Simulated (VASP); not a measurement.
# CdInS3O4 (P-43m) in VASP: notebook

The runs below take CdInS3O4 through single point, relaxation of cell and atoms, with PBE.

Everything below comes from runs of VASP 6.6.1. Logs are shortened: lines on timing, memory, paths and dates and some standing lists are left out, and cuts for length are marked.

**1. The cell of the first run**

It takes space group P-43m (No. 215, cubic). The conventional cell has a = 5.691 Å, b = 5.691 Å, c = 5.691 Å, α = 90.00°, β = 90.00°, γ = 90.00°. Cd (site symmetry -43m) has 4 O at 2.14 Å and 6 S at 2.85 Å within 2.9 Å. Within 3.7 Å of In (site symmetry -43m) lie 4 O at 2.78 Å. Within 3.1 Å of S (site symmetry -42m) lie 4 O at 2.38 Å and 2 Cd at 2.85 Å. O (site symmetry 3m) has 1 Cd at 2.14 Å and 3 S at 2.38 Å and 1 In at 2.78 Å within 2.8 Å.

The cell was generated, and may not be a known phase.

**2. Single point, PBE**

Contents of INCAR:

```
  ALGO = Normal
  EDIFF = 1E-6
  ENCUT = 520
  GGA = PE
  ISIF = 2
  ISMEAR = 0
  LASPH = True
  LCHARG = False
  LREAL = False
  LWAVE = False
  NBANDS = 44
  NELM = 100
  PREC = Accurate
  SIGMA = 0.1
```

Contents of KPOINTS:

```
k-points
0
Gamma
  8 8 8
```

Contents of POSCAR:

```
CdInS3O4
1.0
    5.6908010277      0.0000000000      0.0000000000
    0.0000000000      5.6908010277      0.0000000000
    0.0000000000      0.0000000000      5.6908010277
Cd In S O
1 1 3 4
Direct
    0.0000000000      0.0000000000      0.0000000000
    0.5000000000      0.5000000000      0.5000000000
    0.0000000000      0.5000000000      0.0000000000
    0.0000000000      0.0000000000      0.5000000000
    0.5000000000      0.0000000000      0.0000000000
    0.2175527003      0.2175527003      0.2175527003
    0.7824472997      0.7824472997      0.2175527003
    0.2175527003      0.7824472997      0.7824472997
    0.7824472997      0.2175527003      0.7824472997
```

Potentials or basis: VASP PAW PBE potentials, release 64 (Cd, In_d, S, O).

Command:

```bash
cat potpaw_PBE.64/Cd/POTCAR potpaw_PBE.64/In_d/POTCAR potpaw_PBE.64/S/POTCAR potpaw_PBE.64/O/POTCAR > POTCAR
mpirun -np 1 vasp_std > vasp.out
```

OUTCAR:

```text
EDIFF = 1E-6
   ENCUT = 520
   GGA = PE
   ISIF = 2
   ISMEAR = 0
   LASPH = True
   LREAL = False
   NELM = 100
   PREC = Accurate

 ion  position               nearest neighbor table
   1  0.000  0.000  0.000-   6 2.14   7 2.14   8 2.14   9 2.14   4 2.85   5 2.85   3 2.85   4 2.85
                             3 2.85   5 2.85
   2  0.500  0.500  0.500-   6 2.78   7 2.78   8 2.78   9 2.78
   3  0.000  0.500  0.000-   6 2.38   7 2.38   8 2.38   9 2.38   1 2.85   1 2.85
   4  0.000  0.000  0.500-   6 2.38   7 2.38   8 2.38   9 2.38   1 2.85   1 2.85
   5  0.500  0.000  0.000-   6 2.38   7 2.38   8 2.38   9 2.38   1 2.85   1 2.85
   6  0.218  0.218  0.218-   1 2.14   4 2.38   3 2.38   5 2.38   2 2.78
   7  0.782  0.782  0.218-   1 2.14   4 2.38   3 2.38   5 2.38   2 2.78
   8  0.218  0.782  0.782-   1 2.14   4 2.38   3 2.38   5 2.38   2 2.78
   9  0.782  0.218  0.782-   1 2.14   4 2.38   3 2.38   5 2.38   2 2.78

  LATTYP: Found a simple cubic cell.
 ALAT       =     5.6908010277

  Lattice vectors:

 A1 = (   5.6908010277,   0.0000000000,   0.0000000000)
 A2 = (   0.0000000000,   5.6908010277,   0.0000000000)
 A3 = (   0.0000000000,   0.0000000000,   5.6908010277)

Analysis of symmetry for initial positions (statically):
=====================================================================
 Subroutine PRICEL returns:
 Original cell was already a primitive cell.

 Routine SETGRP: Setting up the symmetry group for a
 simple cubic supercell.

 Subroutine GETGRP returns: Found 24 space group operations
 (whereof 24 operations were pure point group operations)
 out of a pool of 48 trial point group operations.

The static configuration has the point symmetry T_d .

Analysis of symmetry for dynamics (positions and initial velocities):
=====================================================================
 Subroutine PRICEL returns:
 Original cell was already a primitive cell.

 Routine SETGRP: Setting up the symmetry group for a
 simple cubic supercell.

 Subroutine GETGRP returns: Found 24 space group operations
 (whereof 24 operations were pure point group operations)
 out of a pool of 48 trial point group operations.

The dynamic configuration has the point symmetry T_d .

 Subroutine INISYM returns: Found 24 space group operations
 (whereof 24 operations are pure point group operations),
 and found     1 'primitive' translations

----------------------------------------------------------------------------------------

                                     Primitive cell

  volume of cell :     184.2978

  direct lattice vectors                    reciprocal lattice vectors
     5.690801028  0.000000000  0.000000000     0.175722187  0.000000000  0.000000000
     0.000000000  5.690801028  0.000000000     0.000000000  0.175722187  0.000000000
     0.000000000  0.000000000  5.690801028     0.000000000  0.000000000  0.175722187

  length of vectors
     5.690801028  5.690801028  5.690801028     0.175722187  0.175722187  0.175722187

  position of ions in fractional coordinates (direct lattice)
     0.000000000  0.000000000  0.000000000
     0.500000000  0.500000000  0.500000000
     0.000000000  0.500000000  0.000000000
     0.000000000  0.000000000  0.500000000
     0.500000000  0.000000000  0.000000000
     0.217552700  0.217552700  0.217552700
     0.782447300  0.782447300  0.217552700
     0.217552700  0.782447300  0.782447300
     0.782447300  0.217552700  0.782447300

  ion indices of the primitive-cell ions
   primitive index   ion index
                 1           1
                 2           2
                 3           3
                 4           4
                 5           5
                 6           6
                 7           7
                 8           8
                 9           9

----------------------------------------------------------------------------------------

 KPOINTS: k-points

Automatic generation of k-mesh.
 Grid dimensions read from file:
 generate k-points for:    8    8    8

 Generating k-lattice:

  Cartesian coordinates                     Fractional coordinates (reciprocal lattice)
     0.021965273  0.000000000  0.000000000     0.125000000  0.000000000  0.000000000
     0.000000000  0.021965273  0.000000000     0.000000000  0.125000000  0.000000000
     0.000000000  0.000000000  0.021965273     0.000000000  0.000000000  0.125000000

  Length of vectors
     0.021965273  0.021965273  0.021965273

  Shift w.r.t. Gamma in fractional coordinates (k-lattice)
     0.000000000  0.000000000  0.000000000

 Subroutine IBZKPT returns following result:
 ===========================================

 Found     35 irreducible k-points:

 Following reciprocal coordinates:
            Coordinates               Weight
  0.000000  0.000000  0.000000      1.000000
  0.125000  0.000000  0.000000      6.000000
  0.250000  0.000000  0.000000      6.000000
  0.375000  0.000000  0.000000      6.000000
  0.500000  0.000000  0.000000      3.000000
  0.125000  0.125000  0.000000     12.000000
[... 16 lines left out ...]
  0.375000  0.375000  0.125000     24.000000
  0.500000  0.375000  0.125000     24.000000
 [... further k-points ...]
   k-points           NKPTS =     35   k-points in BZ     NKDIM =     35   number of bands    NBANDS=     44
   number of dos      NEDOS =    301   number of ions     NIONS =      9
   total plane-waves  NPLWV =  74088
   dimension x,y,z NGX =    42 NGY =   42 NGZ =   42
   dimension x,y,z NGXF=    84 NGYF=   84 NGZF=   84
   ions per type =               1   1   3   4
   NGX,Y,Z   is equivalent  to a cutoff of  12.27, 12.27, 12.27 a.u.
   NGXF,Y,Z  is equivalent  to a cutoff of  24.54, 24.54, 24.54 a.u.
 SYSTEM =  unknown system
   PREC   = accura    normal or accurate (medium, high low for compatibility)
   ISTART =      0    job   : 0-new  1-cont  2-samecut
   ICHARG =      2    charge: 1-file 2-atom 10-const
   ISPIN  =      1    spin polarized calculation?
   LNONCOLLINEAR =      F non collinear calculations
   LSORBIT =      F    spin-orbit coupling
   LASPH  =      T    aspherical Exc in radial PAW
   ENCUT  =  520.0 eV  38.22 Ry    6.18 a.u.  10.58 10.58 10.58*2*pi/ulx,y,z
   NELM   =    100;   NELMIN=  2; NELMDL= -5     # of ELM steps
   EDIFF  = 0.1E-05   stopping-criterion for ELM
   LREAL  =      F    real-space projection
   EDIFFG = 0.1E-04   stopping-criterion for IOM
   NSW    =      0    number of steps for IOM
   IBRION =     -1    ionic relax: 0-MD 1-quasi-New 2-CG
   NFREE  =      0    steps in history (QN), initial steepest desc. (CG)
   ISIF   =      2    stress and relaxation
   ISYM   =      2    0-nonsym 1-usesym 2-fastsym
   POTIM  = 0.5000    time-step for ionic-motion
   TEBEG  =    0.0;   TEEND  =   0.0 temperature during run
   PSTRESS=    0.0 pullay stress
   NELECT =      67.0000    total number of electrons
   NUPDOWN=      -1.0000    fix difference up-down
   EMIN   =  10.00;   EMAX   =-10.00  energy-range for DOS
   EFERMI =   0.00;   METHOD = LEGACY
   ISMEAR =     0;   SIGMA  =   0.10  broadening in eV -4-tet -1-fermi 0-gaus
   EFERMI_NEDOS =   21; number of points for ismear=-14 and -15
   IALGO  =     38    algorithm
   IMIX   =      4    mixing-type and parameters
     AMIX     =   0.40;   BMIX     =  1.00
     AMIX_MAG =   1.60;   BMIX_MAG =  1.00
  volume/ion in A,a.u.               =      20.48       138.19
  Fermi-wavevector in a.u.,A,eV,Ry     =   1.168404  2.207963 18.574237  1.365168
  Thomas-Fermi vector in A             =   2.304891
   LORBIT       =      0    0 simple, 1 ext, 2 COOP (PROOUT), +10 PAW based schemes
   GGA     = PE    functional components
   LHFCALC =     F    Hartree Fock is set to
   AEXX    =    0.0000 exact exchange contribution
   IVDW    =     0    specifies the selected vdW correction
   LEPSILON=     F    determine dielectric tensor
   LRPA    =     F    only Hartree local field effects (RPA)
 non-spin polarized calculation
 Gauss-broadening in eV      SIGMA  =   0.10
  energy-cutoff  :      520.00
  volume of cell :      184.30
 maximum number of plane-waves:      4985
   NGX = 21   NGY = 21   NGZ = 21

 number of electron      66.9999972 magnetization

 Free energy of the ion-electron system (eV)
  ---------------------------------------------------
  ext. energy  EPLUGINS =         0.00000000
  ---------------------------------------------------
  free energy    TOTEN  =       -29.65424615 eV

  energy without entropy =      -29.59750522  energy(sigma->0) =      -29.62587568

 E-fermi :   1.9774     XC(G=0):  -8.7823

 val. band max:        1.9768167547   @ k =   0.3750   0.3750   0.1250
 cond. band min:       1.9781271681   @ k =   0.3750   0.3750   0.3750
 fundamental gap:      0.0013104135
 Fermi energy:         1.9774005730

 k-point     1 :       0.0000    0.0000    0.0000
  band No.  band energies     occupation
      1     -16.4265      2.00000
      2     -15.8677      2.00000
      3     -15.8677      2.00000
      4     -15.8677      2.00000
      5     -11.3221      2.00000
      6     -11.3221      2.00000
[... 36 lines left out ...]
     43       6.6143      0.00000
     44       8.5681      0.00000

 k-point     2 :       0.1250    0.0000    0.0000
  band No.  band energies     occupation
      1     -16.4117      2.00000
      2     -15.8855      2.00000
      3     -15.8677      2.00000
      4     -15.8677      2.00000
      5     -11.3214      2.00000
      6     -11.3211      2.00000
[... 36 lines left out ...]
     43       6.7444      0.00000
     44       8.6483      0.00000

 k-point     3 :       0.2500    0.0000    0.0000
  band No.  band energies     occupation
      1     -16.3713      2.00000
      2     -15.9331      2.00000
      3     -15.8677      2.00000
      4     -15.8677      2.00000
      5     -11.3197      2.00000
      6     -11.3187      2.00000
[... 36 lines left out ...]
     43       6.9022      0.00000
     44       8.8713      0.00000

 k-point     4 :       0.3750    0.0000    0.0000
  band No.  band energies     occupation
      1     -16.3200      2.00000
      2     -15.9917      2.00000
      3     -15.8677      2.00000
      4     -15.8677      2.00000
      5     -11.3177      2.00000
      6     -11.3163      2.00000
[... 882 lines left out ...]
     43       7.4334      0.00000
     44       9.4606      0.00000

 k-point    23 :       0.3750    0.3750    0.1250
  band No.  band energies     occupation
      1     -16.2067      2.00000
      2     -15.9928      2.00000
      3     -15.9721      2.00000
      4     -15.8828      2.00000
      5     -11.3146      2.00000
      6     -11.3145      2.00000
[... 36 lines left out ...]
     43       7.5150      0.00000
     44       9.6826      0.00000

 k-point    24 :       0.5000    0.3750    0.1250
  band No.  band energies     occupation
      1     -16.1777      2.00000
      2     -16.0144      2.00000
      3     -15.9800      2.00000
      4     -15.8835      2.00000
      5     -11.3144      2.00000
      6     -11.3137      2.00000
[... 36 lines left out ...]
     43       7.5989      0.00000
     44       9.5284      0.00000

 [... further k-points ...]

------------------------ aborting loop because EDIFF is reached ----------------------------------------

  FORCE on cell =-STRESS in cart. coord.  units (eV):
  Direction    XX          YY          ZZ          XY          YZ          ZX
  --------------------------------------------------------------------------------------
  -------------------------------------------------------------------------------------
  Total        0.3490270      0.3490270      0.3490270     -0.0000000      0.0000000     -0.0000000
  in kB        3.0342361      3.0342361      3.0342361     -0.0000000      0.0000000     -0.0000000
  external PRESSURE =       3.0342361 kB  Pullay stress =       0.0000000 kB

 VOLUME and BASIS-vectors are now :
 -----------------------------------------------------------------------------
  energy-cutoff  :      520.00
  volume of cell :      184.30
      direct lattice vectors                 reciprocal lattice vectors
     5.690801028  0.000000000  0.000000000     0.175722187  0.000000000  0.000000000
     0.000000000  5.690801028  0.000000000     0.000000000  0.175722187  0.000000000
     0.000000000  0.000000000  5.690801028     0.000000000  0.000000000  0.175722187

 POSITION                                       TOTAL-FORCE (eV/Angst)
 -----------------------------------------------------------------------------------
      0.00000      0.00000      0.00000         0.000000      0.000000      0.000000
      2.84540      2.84540      2.84540         0.000000      0.000000      0.000000
      0.00000      2.84540      0.00000        -0.000000      0.000000      0.000000
      0.00000      0.00000      2.84540        -0.000000     -0.000000      0.000000
      2.84540      0.00000      0.00000        -0.000000     -0.000000      0.000000
      1.23805      1.23805      1.23805         0.071994      0.071994      0.071994
      4.45275      4.45275      1.23805        -0.071994     -0.071994      0.071994
      1.23805      4.45275      4.45275         0.071994     -0.071994     -0.071994
      4.45275      1.23805      4.45275        -0.071994      0.071994     -0.071994
 -----------------------------------------------------------------------------------
    total drift:                                0.000000      0.000000      0.000000

  FREE ENERGIE OF THE ION-ELECTRON SYSTEM (eV)
  ---------------------------------------------------
  free  energy   TOTEN  =       -29.6542461516 eV

  energy  without entropy=      -29.5975052175  energy(sigma->0) =      -29.62587568
```

Run time: 3.9 min. Hardware: 1 thread of Intel Xeon 6975P-C (Granite Rapids), shared host; peak memory 0.41 GiB.

Results:

```
Free energy            : -29.6542 eV
Pressure               : 0.3 GPa
Largest force          : 0.125 eV/Å
Band gap on the k mesh : zero (an odd number of electrons rules out a gap without spin polarisation)
```

Forces on the atoms (eV/Å):
```
Cd   0.000  0.000  0.000
In   0.000  0.000  0.000
S    0.000  0.000  0.000
S    0.000  0.000  0.000
S    0.000  0.000  0.000
O    0.072  0.072  0.072
O   -0.072 -0.072  0.072
O    0.072 -0.072 -0.072
O   -0.072  0.072 -0.072
```

Caveat: spin-orbit coupling is left out, which moves the levels of the heavy elements; an odd number of electrons without spin polarisation forces a metal; a magnetic or distorted state may lie lower.

**3. Relaxation of cell and atoms, PBE**

This run uses another cell than the first one, of 19.37 Å³/atom.

Contents of INCAR:

```
  ALGO = Normal
  EDIFF = 1E-6
  EDIFFG = -0.01
  ENCUT = 600
  GGA = PE
  IBRION = 2
  ISIF = 3
  ISMEAR = 0
  LASPH = T
  LCHARG = F
  LREAL = F
  LWAVE = F
  NELM = 100
  NSW = 100
  PREC = Accurate
  SIGMA = 0.1
```

KPOINTS is that of step 2.

Contents of POSCAR:

```
CdInS3O4
1.0
    5.5863515300      0.0000000000      0.0000000000
    0.0000000000      5.5863515300      0.0000000000
    0.0000000000      0.0000000000      5.5863515300
Cd In S O
1 1 3 4
Direct
    0.0000000000      0.0000000000      0.0000000000
    0.5000000000      0.5000000000      0.5000000000
    0.0000000000      0.5000000000      0.0000000000
    0.0000000000      0.0000000000      0.5000000000
    0.5000000000      0.0000000000      0.0000000000
    0.2247910100      0.2247910100      0.2247910100
    0.7752089900      0.7752089900      0.2247910100
    0.2247910100      0.7752089900      0.7752089900
    0.7752089900      0.2247910100      0.7752089900
```

Potentials or basis: VASP PAW PBE potentials, release 64 (Cd, In_d, S, O).

Command:

```bash
cat potpaw_PBE.64/Cd/POTCAR potpaw_PBE.64/In_d/POTCAR potpaw_PBE.64/S/POTCAR potpaw_PBE.64/O/POTCAR > POTCAR
mpirun -np 1 vasp_std > vasp.out
```

Run time: 77 min. Hardware: 1 thread of Intel Xeon 6975P-C (Granite Rapids), shared host; peak memory 0.54 GiB.

It converged, with:

| Item | Value |
| --- | --- |
| Free energy | -31.9043 eV |
| Relaxed volume | 17.33 Å³/atom |
| Relaxed cell | a = 5.383 Å, b = 5.383 Å, c = 5.383 Å, α = 90.00°, β = 90.00°, γ = 90.00° |
| Space group after relaxing (to 0.1 Å) | P-43m (No. 215) |
| Energy gained by relaxing | 254.5 meV/atom |
| Ionic steps | 18 |
| Pressure after relaxing | 0.1 GPa |
| Band gap on the k mesh | zero (an odd number of electrons rules out a gap without spin polarisation) |

The path:
```
step  energy change (eV)  largest force (eV/Å)  pressure (GPa)  volume (Å³)
   1              0.0000                0.2329            1.62       174.34
   2             -0.0232                0.0104           -0.42       179.32
   3             -0.0243                0.0485           -0.07       178.40
   4             -0.0249                0.0632           -0.09       178.24
   5             -0.0278                0.1109           -0.15       177.73
   6             -0.0384                0.2218           -0.28       176.72
   7             -0.0835                0.4922           -0.57       174.72
   8             -0.2878                1.1270           -1.19       170.76
   9             -1.0335                1.7034           -1.37       163.02
  10             -2.1716                0.3487            4.16       148.24
  11             -2.1705                0.4852            3.71       148.81
  12             -2.1899                0.4638            3.27       149.52
  13             -2.2360                0.4050            2.03       151.68
  14             -2.2770                0.3029           -0.21       156.05
  15             -2.2776                0.2904           -0.49       156.65
  16             -2.2823                0.2365           -0.39       156.52
  17             -2.2903                0.0646           -0.06       156.14
  18             -2.2908                0.0001            0.07       156.00
```

Final structure:
```
Cd In S O
1.0
     5.38321    0.00000    0.00000
     0.00000    5.38321    0.00000
     0.00000    0.00000    5.38321
Cd In S O
1 1 3 4
Cartesian
  0.0000 0.0000 0.0000
  2.6916 2.6916 2.6916
  0.0000 2.6916 0.0000
  0.0000 0.0000 2.6916
  2.6916 0.0000 0.0000
  1.4872 1.4872 1.4872
  3.8960 3.8960 1.4872
  1.4872 3.8960 3.8960
  3.8960 1.4872 3.8960
```

Levels at points of the mesh, in eV from the Fermi level:
```csv
k point,band 30,band 31,band 32,band 33,band 34,band 35,band 36,band 37
"(0.00, 0.00, 0.00)",-1.39,-1.39,-1.39,-0.35,-0.35,-0.35,0.51,1.27
"(0.50, 0.00, 0.00)",-1.34,-1.09,-0.62,-0.62,0.04,0.04,0.62,0.62
"(0.50, 0.50, 0.00)",-1.64,-0.60,-0.02,-0.02,0.01,0.19,0.59,0.59
"(0.50, 0.50, 0.50)",-2.75,0.13,0.13,0.38,0.38,0.38,0.53,0.53
```

Caveat: spin-orbit coupling is left out, which moves the levels of the heavy elements; an odd number of electrons without spin polarisation forces a metal; a magnetic or distorted state may lie lower.
